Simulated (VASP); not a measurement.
EuCd, 4 atoms in the cell. Symmetry: Pm-3m, No. 221, cubic system. The conventional cell has a = 3.917 Å, b = 3.917 Å, c = 3.917 Å, α = 90.00°, β = 90.00°, γ = 90.00°. Within 4.5 Å of Eu (site symmetry m-3m) lie 8 Cd at 3.39 Å and 6 Eu at 3.92 Å. Within 4.5 Å of Cd (site symmetry m-3m) lie 8 Eu at 3.39 Å and 6 Cd at 3.92 Å. 

- Program: VASP 6.6.1
- Task: single point
- Functional: PBEsol
- Potentials or basis: VASP PAW PBE potentials, release 64 (Eu, Cd)
- Cutoff: 520 eV
- k mesh: 7 × 7 × 4
- Occupations: fermi-dirac, width 0.03 eV
- Spin: collinear spin, ferromagnetic start
- Starting moments: [7.0, 7.0, 0.0, 0.0] μB
- Dipole correction: no
- Further INCAR settings: ALGO = Normal; EDIFF = 1e-06; NBANDS = 41

Potentials or basis: VASP PAW PBE potentials, release 64 (Eu, Cd).

Run with:

```sh
$ cat potpaw_PBE.64/Eu/POTCAR potpaw_PBE.64/Cd/POTCAR > POTCAR
$ mpirun -np 1 vasp_std > vasp.out
```

Hardware: 1 thread of Intel(R) Xeon(R) Platinum 8259CL CPU @ 2.50GHz (Skylake/Cascade Lake) (shared host).

**Question.** How long does it take, and how much memory?

**Answer.** Run time: 7.9 min on 1 thread of Intel(R) Xeon(R) Platinum 8259CL CPU @ 2.50GHz (Skylake/Cascade Lake), with other jobs on the host, peak memory 0.42 GiB. Counts: scf iterations 20, k points 30.
